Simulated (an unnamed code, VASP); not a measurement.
# One calculation of Zn3In4O, two programs

Contents of INCAR:

```
PREC     = Accurate       # precision mode
ENCUT    = 600            # plane-wave cutoff, eV
EDIFF    = 1E-6           # SCF threshold, eV
ISMEAR   = 0              # smearing method
SIGMA    = 0.2            # smearing width, eV
LREAL    = F              # projectors in reciprocal space
LASPH    = T              # aspherical terms in the spheres
NELM     = 60             # most SCF steps
ALGO     = Normal         # electronic algorithm
ISIF     = 3              # what is computed and relaxed
LWAVE    = F              # write WAVECAR
LCHARG   = F              # write CHGCAR
GGA      = PE             # functional
IBRION   = 2              # ionic algorithm
NSW      = 36             # ionic steps
EDIFFG   = -0.08          # ionic threshold
```

KPOINTS

```
Automatic mesh
0
Gamma
  4 4 4
```

File POSCAR:

```
Zn3In4O
1.0
   -3.2162873500      3.2162873500      4.3693899100
    3.2162873500     -3.2162873500      4.3693899100
    3.2162873500      3.2162873500     -4.3693899100
Zn In O
3 4 1
Direct
    0.7500000000      0.2500000000      0.5000000000
    0.2500000000      0.7500000000      0.5000000000
    0.0000000000      0.0000000000      0.0000000000
    0.0000000000      0.3043434800      0.3043434800
    0.0000000000      0.6956565200      0.6956565200
    0.3043434800      0.0000000000      0.3043434800
    0.6956565200      0.0000000000      0.6956565200
    0.5000000000      0.5000000000      0.0000000000
```

Input for the unnamed code:

```yaml
crystal:
  lattice:
    - [-3.21628735, 3.21628735, 4.36938991]
    - [3.21628735, -3.21628735, 4.36938991]
    - [3.21628735, 3.21628735, -4.36938991]
  atoms:
    - { symbol: Zn, position: [0.75, 0.25, 0.5] }
    - { symbol: Zn, position: [0.25, 0.75, 0.5] }
    - { symbol: Zn, position: [0.0, 0.0, 0.0] }
    - { symbol: In, position: [0.0, 0.30434348, 0.30434348] }
    - { symbol: In, position: [0.0, 0.69565652, 0.69565652] }
    - { symbol: In, position: [0.30434348, 0.0, 0.30434348] }
    - { symbol: In, position: [0.69565652, 0.0, 0.69565652] }
    - { symbol: O, position: [0.5, 0.5, 0.0] }
basis:
  ecutwfc: 420
kpoints:
  mp_grid: { grid: [4, 4, 4] }
hamiltonian:
  xc: pbe
scf:
  occupations: { method: gaussian, width: 0.2 }
  lower_state_search: "off"
output:
  forces: true
  stress: true
  eigenvalues: true
relax:
  adjacent_minimum: "off"
  f_tol: 0.08
  max_steps: 16
  cell: { stress_tol: 0.8 }
```

Alike in both runs: task relaxation of cell and atoms; functional PBE; k mesh 4 × 4 × 4; occupations gaussian, width 0.2 eV; no spin polarisation.

|  | VASP | unnamed code |
| --- | --- | --- |
| version | VASP 6.6.1 | unnamed code |
| potentials or method | VASP PAW PBE potentials, release 64 (Zn, In_d, O), cutoff 600 eV | scalar-relativistic, plane waves, PAW |
| valence electrons in the cell | 94 | 94 |

The unnamed code gave:

```
gap on the k mesh at the Fermi level, each at its own relaxed structure (eV) : none
relaxed volume (Å³/atom)                                                     : 37.83
relaxed cell length with the largest relative difference (Å)                 : 7.367
```

What did VASP give for the same quantities?

gap on the k mesh at the Fermi level, each at its own relaxed structure (eV): none; relaxed volume (Å³/atom): 36.96; relaxed cell length with the largest relative difference (Å): 7.324.

A gap of «none» marks a metal or a gap that the smearing closes.

Noted on VASP's run: the volume moved by over 15 %.

How long it took:

- unnamed code: 79 s of wall time on 1 thread of an Intel Xeon 6975P-C (Granite Rapids), started by `dft run input.yaml --threads 1 --pin off --max-ram 2560MiB --backend cpu --events-out ev --progress --plain --runs-dir out`.

Each time is that of a single run on a host shared with other jobs, which can slow it. The unnamed code's time covers its whole relaxation, of 12 steps. The unnamed code was a development build.
